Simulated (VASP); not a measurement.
# SrO (P6_3/mmc) in VASP: single point with PBE-based screened hybrid with 100 % exact exchange

Aim: the single point of SrO with PBE-based screened hybrid with 100 % exact exchange.

Program: VASP 6.6.1. These are calculated values, not measurements. Logs are shortened: lines on timing, memory, paths and dates and some standing lists are left out, and cuts for length are marked.

## 1. The cell of the first run

The structure is hexagonal, space group P6_3/mmc (No. 194). The conventional cell has a = 3.547 Å, b = 3.547 Å, c = 6.208 Å, α = 90.00°, β = 90.00°, γ = 120.00°. Sr (site symmetry -6m2) has 6 O at 2.57 Å within 3.4 Å. O (site symmetry -3m) has 6 Sr at 2.57 Å and 2 O at 3.10 Å within 3.4 Å.

## 2. Single point, PBE-based screened hybrid with 100 % exact exchange

Input file POSCAR:

```
SrO
1.0
    3.5471277480      0.0000000000      0.0000000000
   -1.7735638740      3.0719027403      0.0000000000
    0.0000000000      0.0000000000      6.2083420350
Sr O
2 2
Direct
    0.3333333333      0.6666666667      0.2500000000
    0.6666666667      0.3333333333      0.7500000000
    0.0000000000      0.0000000000      0.0000000000
    0.0000000000      0.0000000000      0.5000000000
```

Input file INCAR.step1:

```
ALGO = Normal
EDIFF = 1E-5
ENCUT = 520
GGA = PE
ISIF = 2
ISMEAR = 0
LASPH = True
LCHARG = False
LREAL = False
LWAVE = True
NBANDS = 24
NELM = 60
PREC = Accurate
SIGMA = 0.01
```

Input file INCAR.step2:

```
AEXX = 1.0
AGGAC = 1.0
ALDAC = 1.0
ALGO = Normal
EDIFF = 1E-6
ENCUT = 520
GGA = PE
HFSCREEN = 0.1
ISIF = 2
ISMEAR = 0
ISTART = 1
LASPH = True
LCHARG = False
LHFCALC = True
LREAL = False
LWAVE = False
NBANDS = 24
NELM = 60
PREC = Accurate
PRECFOCK = Normal
SIGMA = 0.01
```

Input file KPOINTS:

```
k-points
0
Gamma
  6 6 2
```

Potentials or basis: VASP PAW PBE potentials, release 64 (Sr_sv, O).

Command:

```sh
> cat potpaw_PBE.64/Sr_sv/POTCAR potpaw_PBE.64/O/POTCAR > POTCAR
> cp INCAR.step1 INCAR
> mpirun -np 1 vasp_std > vasp.out
> cp INCAR.step2 INCAR
> mpirun -np 1 vasp_std > vasp.out
```

OUTCAR:

```text
AEXX = 1.0
   EDIFF = 1E-6
   ENCUT = 520
   GGA = PE
   HFSCREEN = 0.1
   ISIF = 2
   ISMEAR = 0
   ISTART = 1
   LASPH = True
   LHFCALC = True
   LREAL = False
   NELM = 60
   PREC = Accurate
   PRECFOCK = Normal

 ion  position               nearest neighbor table
   1  0.333  0.667  0.250-   3 2.57   4 2.57   3 2.57   4 2.57   3 2.57   4 2.57   2 3.72   2 3.72
                             2 3.72   2 3.72   2 3.72   2 3.72
   2  0.667  0.333  0.750-   3 2.57   4 2.57   3 2.57   4 2.57   3 2.57   4 2.57   1 3.72   1 3.72
                             1 3.72   1 3.72   1 3.72   1 3.72
   3  0.000  0.000  0.000-   1 2.57   2 2.57   2 2.57   1 2.57   2 2.57   1 2.57
   4  0.000  0.000  0.500-   1 2.57   2 2.57   2 2.57   1 2.57   2 2.57   1 2.57

  LATTYP: Found a hexagonal cell.
 ALAT       =     3.5471277480
 C/A-ratio  =     1.7502448392

  Lattice vectors:

 A1 = (   3.5471277480,   0.0000000000,   0.0000000000)
 A2 = (  -1.7735638740,   3.0719027403,   0.0000000000)
 A3 = (   0.0000000000,   0.0000000000,   6.2083420350)

Analysis of symmetry for initial positions (statically):
=====================================================================
 Subroutine PRICEL returns:
 Original cell was already a primitive cell.

 Routine SETGRP: Setting up the symmetry group for a
 hexagonal supercell.

 Subroutine GETGRP returns: Found 24 space group operations
 (whereof 12 operations were pure point group operations)
 out of a pool of 24 trial point group operations.

The static configuration has the point symmetry D_3d.
 The point group associated with its full space group is D_6h.

Analysis of symmetry for dynamics (positions and initial velocities):
=====================================================================
 Subroutine PRICEL returns:
 Original cell was already a primitive cell.

 Routine SETGRP: Setting up the symmetry group for a
 hexagonal supercell.

 Subroutine GETGRP returns: Found 24 space group operations
 (whereof 12 operations were pure point group operations)
 out of a pool of 24 trial point group operations.

The dynamic configuration has the point symmetry D_3d.
 The point group associated with its full space group is D_6h.

 Subroutine INISYM returns: Found 24 space group operations
 (whereof 12 operations are pure point group operations),
 and found     1 'primitive' translations

----------------------------------------------------------------------------------------

                                     Primitive cell

  volume of cell :      67.6488

  direct lattice vectors                    reciprocal lattice vectors
     3.547127748  0.000000000  0.000000000     0.281918237  0.162765570  0.000000000
    -1.773563874  3.071902740  0.000000000     0.000000000  0.325531140  0.000000000
     0.000000000  0.000000000  6.208342035     0.000000000  0.000000000  0.161073600

  length of vectors
     3.547127748  3.547127748  6.208342035     0.325531140  0.325531140  0.161073600

  position of ions in fractional coordinates (direct lattice)
     0.333333333  0.666666667  0.250000000
     0.666666667  0.333333333  0.750000000
     0.000000000  0.000000000  0.000000000
     0.000000000  0.000000000  0.500000000

  ion indices of the primitive-cell ions
   primitive index   ion index
                 1           1
                 2           2
                 3           3
                 4           4

----------------------------------------------------------------------------------------

 KPOINTS: k-points

Automatic generation of k-mesh.
 Grid dimensions read from file:
 generate k-points for:    6    6    2

 Generating k-lattice:

  Cartesian coordinates                     Fractional coordinates (reciprocal lattice)
     0.046986373  0.027127595  0.000000000     0.166666667 -0.000000000  0.000000000
     0.000000000  0.054255190  0.000000000     0.000000000  0.166666667  0.000000000
     0.000000000  0.000000000  0.080536800     0.000000000  0.000000000  0.500000000

  Length of vectors
     0.054255190  0.054255190  0.080536800

  Shift w.r.t. Gamma in fractional coordinates (k-lattice)
     0.000000000  0.000000000  0.000000000

 Subroutine IBZKPT returns following result:
 ===========================================

 Found     14 irreducible k-points:

 Following reciprocal coordinates:
            Coordinates               Weight
  0.000000  0.000000  0.000000      1.000000
  0.166667  0.000000  0.000000      6.000000
  0.333333  0.000000  0.000000      6.000000
  0.500000  0.000000  0.000000      3.000000
  0.166667  0.166667  0.000000      6.000000
  0.333333  0.166667  0.000000     12.000000
  0.333333  0.333333  0.000000      2.000000
  0.000000  0.000000  0.500000      1.000000
  0.166667  0.000000  0.500000      6.000000
  0.333333  0.000000  0.500000      6.000000
  0.500000  0.000000  0.500000      3.000000
  0.166667  0.166667  0.500000      6.000000
  0.333333  0.166667  0.500000     12.000000
  0.333333  0.333333  0.500000      2.000000
   k-points           NKPTS =     14   k-points in BZ     NKDIM =     72   number of bands    NBANDS=     24
   number of dos      NEDOS =    301   number of ions     NIONS =      4
   total plane-waves  NPLWV =  37632
   dimension x,y,z NGX =    28 NGY =   28 NGZ =   48
   dimension x,y,z NGXF=    56 NGYF=   56 NGZF=   96
   ions per type =               2   2
   NGX,Y,Z   is equivalent  to a cutoff of  13.12, 13.12, 12.85 a.u.
   NGXF,Y,Z  is equivalent  to a cutoff of  26.25, 26.25, 25.71 a.u.
 SYSTEM =  unknown system
   PREC   = accura    normal or accurate (medium, high low for compatibility)
   ISTART =      1    job   : 0-new  1-cont  2-samecut
   ICHARG =      0    charge: 1-file 2-atom 10-const
   ISPIN  =      1    spin polarized calculation?
   LNONCOLLINEAR =      F non collinear calculations
   LSORBIT =      F    spin-orbit coupling
   LASPH  =      T    aspherical Exc in radial PAW
   ENCUT  =  520.0 eV  38.22 Ry    6.18 a.u.   6.60  6.60 11.54*2*pi/ulx,y,z
   NELM   =     60;   NELMIN=  2; NELMDL=  0     # of ELM steps
   EDIFF  = 0.1E-05   stopping-criterion for ELM
   LREAL  =      F    real-space projection
   EDIFFG = 0.1E-04   stopping-criterion for IOM
   NSW    =      0    number of steps for IOM
   IBRION =     -1    ionic relax: 0-MD 1-quasi-New 2-CG
   NFREE  =      0    steps in history (QN), initial steepest desc. (CG)
   ISIF   =      2    stress and relaxation
   ISYM   =      3    0-nonsym 1-usesym 2-fastsym
   POTIM  = 0.5000    time-step for ionic-motion
   TEBEG  =    0.0;   TEEND  =   0.0 temperature during run
   PSTRESS=    0.0 pullay stress
   NELECT =      32.0000    total number of electrons
   NUPDOWN=      -1.0000    fix difference up-down
   EMIN   =  10.00;   EMAX   =-10.00  energy-range for DOS
   EFERMI =   0.00;   METHOD = LEGACY
   ISMEAR =     0;   SIGMA  =   0.01  broadening in eV -4-tet -1-fermi 0-gaus
   EFERMI_NEDOS =   21; number of points for ismear=-14 and -15
   IALGO  =     38    algorithm
   IMIX   =      1    mixing-type and parameters
     AMIX     =   0.40;   BMIX     =  1.00
     AMIX_MAG =   1.60;   BMIX_MAG =  1.00
  volume/ion in A,a.u.               =      16.91       114.13
  Fermi-wavevector in a.u.,A,eV,Ry     =   1.275572  2.410481 22.137808  1.627083
  Thomas-Fermi vector in A             =   2.408276
   LORBIT       =      0    0 simple, 1 ext, 2 COOP (PROOUT), +10 PAW based schemes
   GGA     = PE    functional components
   LHFCALC =     T    Hartree Fock is set to
   PRECFOCK=normal    Normal, Fast or Accurate (Low or Medium for compatibility)
   ENCUT4O =  -1.0   cutoff for four orbital integrals eV
   NKREDX  =     1    reduce k-point grid by
   NKREDY  =     1    reduce k-point grid by
   NKREDZ  =     1    reduce k-point grid by
   AEXX    =    1.0000 exact exchange contribution
   HFSCREEN=    0.1000 screening length (either q_TF or 0.3 A-1)
   HFSCREENC=   0.1000 screening length for correlation (either q_TF or 0.3 A-1)
   ENCUTFOCK=  -1.0 apply spherical cutoff to Coloumb kernel
   IVDW    =     0    specifies the selected vdW correction
   LEPSILON=     F    determine dielectric tensor
   LRPA    =     F    only Hartree local field effects (RPA)
 non-spin polarized calculation
 Gauss-broadening in eV      SIGMA  =   0.01
  energy-cutoff  :      520.00
  volume of cell :       67.65
 maximum number of plane-waves:      1842
 NGX is ok and might be reduce to    28

 number of electron      32.0000015 magnetization

 Free energy of the ion-electron system (eV)
  ---------------------------------------------------
  ext. energy  EPLUGINS =         0.00000000
  ---------------------------------------------------
  free energy    TOTEN  =       -44.34103945 eV

  energy without entropy =      -44.34103945  energy(sigma->0) =      -44.34103945

 E-fermi :  -2.9943     XC(G=0):  -2.2750

 val. band max:       -3.1923669104   @ k =   0.0000   0.0000   0.0000
 cond. band min:       7.6225319600   @ k =   0.0000   0.0000   0.0000
 fundamental gap:     10.8148988704
 Fermi energy:        -2.9942600136

 k-point     1 :       0.0000    0.0000    0.0000
  band No.  band energies     occupation
      1     -43.5906      2.00000
      2     -43.4448      2.00000
      3     -25.5467      2.00000
      4     -24.5891      2.00000
      5     -20.1077      2.00000
      6     -20.0567      2.00000
[... 16 lines left out ...]
     23      12.9890      0.00000
     24      14.3784      0.00000

 k-point     2 :       0.1667    0.0000    0.0000
  band No.  band energies     occupation
      1     -43.5450      2.00000
      2     -43.4184      2.00000
      3     -25.3307      2.00000
      4     -24.8222      2.00000
      5     -20.3719      2.00000
      6     -20.1893      2.00000
[... 16 lines left out ...]
     23      13.5818      0.00000
     24      13.6283      0.00000
[... 295 lines left out ...]
     23      15.4835      0.00000
     24      15.4835      0.00000

 k-point    14 :       0.3333    0.3333    0.5000
  band No.  band energies     occupation
      1     -43.3529      2.00000
      2     -43.3529      2.00000
      3     -25.0057      2.00000
      4     -25.0057      2.00000
      5     -21.0047      2.00000
      6     -21.0047      2.00000
[... 16 lines left out ...]
     23      15.6555      0.00000
     24      15.6555      0.00000

------------------------ aborting loop because EDIFF is reached ----------------------------------------

  FORCE on cell =-STRESS in cart. coord.  units (eV):
  Direction    XX          YY          ZZ          XY          YZ          ZX
  --------------------------------------------------------------------------------------
  -------------------------------------------------------------------------------------
  Total       -2.5625417     -2.5625417     -2.8552916      0.0000000      0.0000000      0.0000000
  in kB      -60.6906242    -60.6906242    -67.6240409      0.0000000      0.0000000      0.0000000
  external PRESSURE =     -63.0017631 kB  Pullay stress =       0.0000000 kB

 VOLUME and BASIS-vectors are now :
 -----------------------------------------------------------------------------
  energy-cutoff  :      520.00
  volume of cell :       67.65
      direct lattice vectors                 reciprocal lattice vectors
     3.547127748  0.000000000  0.000000000     0.281918237  0.162765570  0.000000000
    -1.773563874  3.071902740  0.000000000     0.000000000  0.325531140  0.000000000
     0.000000000  0.000000000  6.208342035     0.000000000  0.000000000  0.161073600

 POSITION                                       TOTAL-FORCE (eV/Angst)
 -----------------------------------------------------------------------------------
     -0.00000      2.04794      1.55209        -0.000000     -0.000000     -0.000000
      1.77356      1.02397      4.65626         0.000000      0.000000     -0.000000
      0.00000      0.00000      0.00000        -0.000000      0.000000      0.000000
      0.00000      0.00000      3.10417        -0.000000      0.000000      0.000000
 -----------------------------------------------------------------------------------
    total drift:                                0.000000     -0.000000     -0.000001

  FREE ENERGIE OF THE ION-ELECTRON SYSTEM (eV)
  ---------------------------------------------------
  free  energy   TOTEN  =       -44.3410394513 eV

  energy  without entropy=      -44.3410394513  energy(sigma->0) =      -44.34103945
```

Run time: 1.9 h. Hardware: 1 thread of Oxide Virtual Turin-like, shared host; peak memory 0.28 GiB.

What came out:

```
Free energy            : -44.3410 eV
Pressure               : -6.3 GPa
Band gap on the k mesh : 10.81 eV
```

Caveat: the k points lie up to 0.51 Å⁻¹ apart; the PAW data sets were made with another functional, which shifts forces and pressure a little.
